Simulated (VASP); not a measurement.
# Cr (Im-3m) in VASP: relaxation of cell and atoms with PBE+U

Aim: the relaxation of cell and atoms of Cr with PBE+U.

All numbers are computed with VASP 6.6.1; they aren't measurements. Logs are shortened: lines on timing, memory, paths and dates and some standing lists are left out, and cuts for length are marked.

## (1) The cell of the first run

It takes space group Im-3m (No. 229, cubic). Conventional cell: a = 3.181 Å, b = 3.181 Å, c = 3.181 Å, α = 90.00°, β = 90.00°, γ = 90.00°. Cr (site symmetry m-3m) has 14 Cr at 2.75 to 3.18 Å within 3.6 Å.

## (2) Relaxation of cell and atoms, PBE+U, collinear spin, antiferromagnetic start

Contents of INCAR:

```
SYSTEM = Cr
PREC     = Accurate       ! precision mode
ENCUT    = 500            ! plane-wave cutoff, eV
EDIFF    = 1E-7           ! SCF threshold, eV
ISMEAR   = 0              ! smearing method
SIGMA    = 0.1            ! smearing width, eV
LREAL    = .FALSE.        ! projectors in reciprocal space
LASPH    = .TRUE.         ! aspherical terms in the spheres
NELM     = 200            ! most SCF steps
ALGO     = Normal         ! electronic algorithm
ISIF     = 3              ! what is computed and relaxed
LWAVE    = .FALSE.        ! write WAVECAR
LCHARG   = .FALSE.        ! write CHGCAR
ISPIN    = 2              ! spin polarisation
MAGMOM   = 3.91 -3.91     ! initial moments
LORBIT   = 11             ! projections on sites
LMAXMIX  = 4              ! l up to which the mixer works
LDAU     = .TRUE.         ! DFT+U
LDAUTYPE = 2            
LDAUL    = 2              ! shell
LDAUU    = 2              ! U, eV
LDAUJ    = 0            
LDAUPRINT= 1            
GGA      = PE             ! functional
IBRION   = 2              ! ionic algorithm
NSW      = 100            ! ionic steps
EDIFFG   = -0.002         ! ionic threshold
GGA_COMPAT= .FALSE.      
NELMIN   = 4
```

Contents of KPOINTS:

```
regular mesh
0
G
  14 14 14
  0 0 0
```

Contents of POSCAR:

```
Cr
1.0
    3.1810259024      0.0000000000      0.0000000000
    0.0000000000      3.1810259024      0.0000000000
    0.0000000000      0.0000000000      3.1810259024
Cr
2
Direct
    0.0000000000      0.0000000000      0.0000000000
    0.5000000000      0.5000000000      0.5000000000
```

Potentials or basis: VASP PAW PBE potentials, release 64 (Cr_pv).

The run is started by

```
> cat potpaw_PBE.64/Cr_pv/POTCAR > POTCAR
> mpirun -np 1 vasp_std > vasp.out
```

OUTCAR:

```text
SYSTEM = Cr
   PREC = Accurate
   ENCUT = 500
   EDIFF = 1E-7
   ISMEAR = 0
   LREAL = .FALSE.
   LASPH = .TRUE.
   NELM = 200
   ISIF = 3
   ISPIN = 2
   LORBIT = 11
   GGA = PE
   IBRION = 2
   NSW = 100
   EDIFFG = -0.002
   NELMIN = 4

 ion  position               nearest neighbor table
   1  0.000  0.000  0.000-   2 2.75   2 2.75   2 2.75   2 2.75   2 2.75   2 2.75   2 2.75   2 2.75

   2  0.500  0.500  0.500-   1 2.75   1 2.75   1 2.75   1 2.75   1 2.75   1 2.75   1 2.75   1 2.75

  LATTYP: Found a simple cubic cell.
 ALAT       =     3.1810259024

  Lattice vectors:

 A1 = (   3.1810259024,   0.0000000000,   0.0000000000)
 A2 = (   0.0000000000,   3.1810259024,   0.0000000000)
 A3 = (   0.0000000000,   0.0000000000,   3.1810259024)

Analysis of symmetry for initial positions (statically):
=====================================================================
 Subroutine PRICEL returns following result:

  LATTYP: Found a body centered cubic cell.
 ALAT       =     3.1810259024
[... 12 lines left out ...]
 Subroutine GETGRP returns: Found 48 space group operations
 (whereof 48 operations were pure point group operations)
 out of a pool of 48 trial point group operations.

The static configuration has the point symmetry O_h .

Analysis of symmetry for dynamics (positions and initial velocities):
=====================================================================
 Subroutine PRICEL returns following result:

  LATTYP: Found a body centered cubic cell.
 ALAT       =     3.1810259024
[... 12 lines left out ...]
 Subroutine GETGRP returns: Found 48 space group operations
 (whereof 48 operations were pure point group operations)
 out of a pool of 48 trial point group operations.

The dynamic configuration has the point symmetry O_h .

Analysis of structural, dynamic, and magnetic symmetry:
=====================================================================
 Subroutine PRICEL returns following result:

  LATTYP: Found a body centered cubic cell.
 ALAT       =     3.1810259024
[... 12 lines left out ...]
 Subroutine GETGRP returns: Found 48 space group operations
 (whereof 48 operations were pure point group operations)
 out of a pool of 48 trial point group operations.

The overall configuration has the point symmetry O_h .

 Subroutine INISYM returns: Found 48 space group operations
 (whereof 48 operations are pure point group operations),
 and found     2 'primitive' translations

----------------------------------------------------------------------------------------

                                     Primitive cell

  volume of cell :      16.0943

  direct lattice vectors                    reciprocal lattice vectors
     1.590512951  1.590512951 -1.590512951     0.314363992  0.314363992  0.000000000
    -1.590512951  1.590512951  1.590512951    -0.000000000  0.314363992  0.314363992
     1.590512951 -1.590512951  1.590512951     0.314363992  0.000000000  0.314363992

  length of vectors
     2.754849242  2.754849242  2.754849242     0.444577820  0.444577820  0.444577820

  position of ions in fractional coordinates (direct lattice)
     0.000000000  0.000000000  0.000000000

  ion indices of the primitive-cell ions
   primitive index   ion index
                 1           1

----------------------------------------------------------------------------------------

 KPOINTS: regular mesh

Automatic generation of k-mesh.
 Grid dimensions read from file:
[... 110 lines left out ...]

 number of electron      24.0000033 magnetization      -0.0000000

 number of electron      24.0000033 magnetization       0.0000000

 Free energy of the ion-electron system (eV)
  ---------------------------------------------------
  ext. energy  EPLUGINS =         0.00000000
  ---------------------------------------------------
  free energy    TOTEN  =       -15.51131388 eV

  energy without entropy =      -15.50720078  energy(sigma->0) =      -15.50925733

------------------------ aborting loop because EDIFF is reached ----------------------------------------

  FORCE on cell =-STRESS in cart. coord.  units (eV):
  Direction    XX          YY          ZZ          XY          YZ          ZX
  --------------------------------------------------------------------------------------
  -------------------------------------------------------------------------------------
  Total       -1.3037596     -1.3037596     -1.3037596      0.0000000      0.0000000     -0.0000000
  in kB      -64.8942905    -64.8942905    -64.8942905      0.0000000      0.0000000     -0.0000000
  external PRESSURE =     -64.8942905 kB  Pullay stress =       0.0000000 kB
[... 61 lines left out ...]
--------------------------------------- Ionic step        3  -------------------------------------------

 number of electron      23.9999992 magnetization       0.0000000

atom =   1  type =  1  l = 2

 onsite density matrix

spin component  1

  0.8203 -0.0000  0.0000  0.0000  0.0000
 -0.0000  0.8203  0.0000  0.0000 -0.0000
  0.0000  0.0000  0.5919 -0.0000  0.0000
  0.0000  0.0000 -0.0000  0.8203  0.0000
  0.0000 -0.0000  0.0000  0.0000  0.5919

spin component  2

  0.1098 -0.0000 -0.0000  0.0000 -0.0000
 -0.0000  0.1098 -0.0000  0.0000  0.0000
 -0.0000 -0.0000  0.0610 -0.0000 -0.0000
  0.0000  0.0000 -0.0000  0.1098 -0.0000
 -0.0000  0.0000 -0.0000 -0.0000  0.0610

 occupancies and eigenvectors

  o =  0.0610  v =  0.0000  0.0000  0.0000  0.0000  0.0000 -0.0000 -0.0000 -1.0000 -0.0000 -0.0020      0.0000  0.0000  0.0000  0.0000  0.0000  0.0000  0.0000  0.0000  0.0000  0.0000
  o =  0.0610  v =  0.0000  0.0000  0.0000  0.0000  0.0000  0.0000 -0.0000 -0.0020  0.0000  1.0000      0.0000  0.0000  0.0000  0.0000  0.0000  0.0000  0.0000  0.0000  0.0000  0.0000
  o =  0.1098  v =  0.0000  0.0000  0.0000  0.0000  0.0000 -0.0225 -0.9856  0.0000  0.1675 -0.0000      0.0000  0.0000  0.0000  0.0000  0.0000  0.0000  0.0000  0.0000  0.0000  0.0000
  o =  0.1098  v =  0.0000  0.0000  0.0000  0.0000  0.0000 -0.0944  0.1689 -0.0000  0.9811 -0.0000      0.0000  0.0000  0.0000  0.0000  0.0000  0.0000  0.0000  0.0000  0.0000  0.0000
  o =  0.1098  v =  0.0000  0.0000  0.0000  0.0000  0.0000  0.9953 -0.0063 -0.0000  0.0968 -0.0000      0.0000  0.0000  0.0000  0.0000  0.0000  0.0000  0.0000  0.0000  0.0000  0.0000
  o =  0.5919  v =  0.0000  0.0000 -0.0033 -0.0000  1.0000  0.0000  0.0000  0.0000  0.0000  0.0000      0.0000  0.0000  0.0000  0.0000  0.0000  0.0000  0.0000  0.0000  0.0000  0.0000
  o =  0.5919  v =  0.0000 -0.0000  1.0000 -0.0000  0.0033  0.0000  0.0000  0.0000  0.0000  0.0000      0.0000  0.0000  0.0000  0.0000  0.0000  0.0000  0.0000  0.0000  0.0000  0.0000
  o =  0.8203  v =  0.0000  0.1304  0.0000 -0.9915 -0.0000  0.0000  0.0000  0.0000  0.0000  0.0000      0.0000  0.0000  0.0000  0.0000  0.0000  0.0000  0.0000  0.0000  0.0000  0.0000
  o =  0.8203  v =  1.0000  0.0000  0.0000  0.0000  0.0000  0.0000  0.0000  0.0000  0.0000  0.0000      0.0000  0.0000  0.0000  0.0000  0.0000  0.0000  0.0000  0.0000  0.0000  0.0000
  o =  0.8203  v =  0.0000 -0.9915 -0.0000 -0.1304  0.0000  0.0000  0.0000  0.0000  0.0000  0.0000      0.0000  0.0000  0.0000  0.0000  0.0000  0.0000  0.0000  0.0000  0.0000  0.0000

atom =   2  type =  1  l = 2

 onsite density matrix

spin component  1

  0.1098  0.0000 -0.0000  0.0000  0.0000
  0.0000  0.1098 -0.0000  0.0000  0.0000
 -0.0000 -0.0000  0.0610 -0.0000 -0.0000
  0.0000  0.0000 -0.0000  0.1098 -0.0000
  0.0000  0.0000 -0.0000 -0.0000  0.0610

spin component  2

  0.8203 -0.0000  0.0000  0.0000  0.0000
 -0.0000  0.8203  0.0000  0.0000 -0.0000
  0.0000  0.0000  0.5919  0.0000 -0.0000
  0.0000  0.0000  0.0000  0.8203  0.0000
  0.0000 -0.0000 -0.0000  0.0000  0.5919

 occupancies and eigenvectors

  o =  0.0610  v = -0.0000  0.0000 -0.9991  0.0000 -0.0414  0.0000  0.0000  0.0000  0.0000  0.0000      0.0000  0.0000  0.0000  0.0000  0.0000  0.0000  0.0000  0.0000  0.0000  0.0000
  o =  0.0610  v = -0.0000 -0.0000 -0.0414  0.0000  0.9991  0.0000  0.0000  0.0000  0.0000  0.0000      0.0000  0.0000  0.0000  0.0000  0.0000  0.0000  0.0000  0.0000  0.0000  0.0000
  o =  0.1098  v =  0.0136  0.6598 -0.0000 -0.7513  0.0000  0.0000  0.0000  0.0000  0.0000  0.0000      0.0000  0.0000  0.0000  0.0000  0.0000  0.0000  0.0000  0.0000  0.0000  0.0000
  o =  0.1098  v = -0.0176  0.7514  0.0000  0.6596  0.0000  0.0000  0.0000  0.0000  0.0000  0.0000      0.0000  0.0000  0.0000  0.0000  0.0000  0.0000  0.0000  0.0000  0.0000  0.0000
  o =  0.1098  v = -0.9998 -0.0042  0.0000 -0.0218 -0.0000  0.0000  0.0000  0.0000  0.0000  0.0000      0.0000  0.0000  0.0000  0.0000  0.0000  0.0000  0.0000  0.0000  0.0000  0.0000
  o =  0.5919  v =  0.0000  0.0000  0.0000  0.0000  0.0000  0.0000  0.0000 -0.0323 -0.0000  0.9995      0.0000  0.0000  0.0000  0.0000  0.0000  0.0000  0.0000  0.0000  0.0000  0.0000
  o =  0.5919  v =  0.0000  0.0000  0.0000  0.0000  0.0000  0.0000 -0.0000 -0.9995 -0.0000 -0.0323      0.0000  0.0000  0.0000  0.0000  0.0000  0.0000  0.0000  0.0000  0.0000  0.0000
  o =  0.8203  v =  0.0000  0.0000  0.0000  0.0000  0.0000  0.0000  0.5540 -0.0000 -0.8325 -0.0000      0.0000  0.0000  0.0000  0.0000  0.0000  0.0000  0.0000  0.0000  0.0000  0.0000
  o =  0.8203  v =  0.0000  0.0000  0.0000  0.0000  0.0000  1.0000  0.0000  0.0000  0.0000  0.0000      0.0000  0.0000  0.0000  0.0000  0.0000  0.0000  0.0000  0.0000  0.0000  0.0000
  o =  0.8203  v =  0.0000  0.0000  0.0000  0.0000  0.0000  0.0000  0.8325 -0.0000  0.5540 -0.0000      0.0000  0.0000  0.0000  0.0000  0.0000  0.0000  0.0000  0.0000  0.0000  0.0000

 number of electron      23.9999992 magnetization      -0.0000000

 Free energy of the ion-electron system (eV)
  ---------------------------------------------------
  ext. energy  EPLUGINS =         0.00000000
  ---------------------------------------------------
  free energy    TOTEN  =       -15.57616462 eV

  energy without entropy =      -15.57410928  energy(sigma->0) =      -15.57513695

 E-fermi :   8.5071     XC(G=0): -12.1790

 val. band max:        8.4288669174   @ k =   0.5000   0.4286   0.1429
 cond. band min:       8.5091024735   @ k =   0.5000   0.4286   0.4286
 fundamental gap:      0.0802355561
 Fermi energy:         8.5071080561

 spin component 1

 k-point     1 :       0.0000    0.0000    0.0000
  band No.  band energies     occupation
      1     -35.6952      1.00000
      2     -35.6952      1.00000
      3     -35.6952      1.00000
      4     -32.4536      1.00000
      5     -32.4536      1.00000
      6     -32.4536      1.00000
[... 936 lines left out ...]
  FREE ENERGIE OF THE ION-ELECTRON SYSTEM (eV)
  ---------------------------------------------------
  free  energy   TOTEN  =       -15.5761646202 eV

  energy  without entropy=      -15.5741092752  energy(sigma->0) =      -15.57513695

 reached required accuracy - stopping structural energy minimisation

 total charge

# of ion       s       p       d       tot
------------------------------------------
    1        0.355   6.270   4.071  10.697
    2        0.355   6.270   4.071  10.697
--------------------------------------------------
tot          0.710  12.541   8.143  21.394

 magnetization (x)

# of ion       s       p       d       tot
------------------------------------------
    1        0.043   0.035   3.183   3.261
    2       -0.043  -0.035  -3.183  -3.261
--------------------------------------------------
tot          0.000   0.000  -0.000  -0.000
```

Wall time 5.1 min (1 thread of Intel Xeon 8259CL, shared host); peak memory 0.21 GiB.

What came out:

```yaml
Free_energy: -15.5762 eV
Relaxed_volume: 14.64 Å³/atom
Relaxed_cell: a = 3.082 Å, b = 3.082 Å, c = 3.082 Å, α = 90.00°, β = 90.00°, γ = 90.00°
Space_group_after_relaxing_to_0.1_Å: Im-3m (No. 229)
Energy_gained_by_relaxing: 32.4 meV/atom
Ionic_steps: 3
Pressure_after_relaxing: 0.0 GPa
Band_gap_on_the_k_mesh: zero (filled and empty bands overlap)
Net_moment: 0.00 μB per cell
Site_moments: Cr +3.26, -3.26 μB
Valence_electrons_inside_the_program's_atomic_spheres: Cr 10.70
```

Step by step:
| step | energy change (eV) | largest force (eV/Å) | pressure (GPa) | volume (Å³) |
| --- | --- | --- | --- | --- |
| 1 | 0.0000 | 0.0000 | -6.49 | 32.19 |
| 2 | -0.0648 | 0.0000 | 0.07 | 29.25 |
| 3 | -0.0649 | 0.0000 | 0.00 | 29.27 |

Final structure:
```
Cr
1.0
     3.08184    0.00000    0.00000
     0.00000    3.08184    0.00000
     0.00000    0.00000    3.08184
Cr
2
Direct
  0.00000 0.00000 0.00000
  0.50000 0.50000 0.50000
```

Eigenvalues of the final occupation matrices:
```tsv
site	spin	trace	eigenvalues
site 1 d	1	3.64	0.59 0.59 0.82 0.82 0.82
site 1 d	2	0.45	0.06 0.06 0.11 0.11 0.11
site 2 d	1	0.45	0.06 0.06 0.11 0.11 0.11
site 2 d	2	3.64	0.59 0.59 0.82 0.82 0.82
```

Caveat: the antiferromagnetic order is the one typed at the start, and another may lie lower; the U is typed as a test and isn't derived for this compound. The state reached can hang on the start; a lower one may exist.

The gap in the log of VASP goes by the Fermi energy; the results here count the filled bands.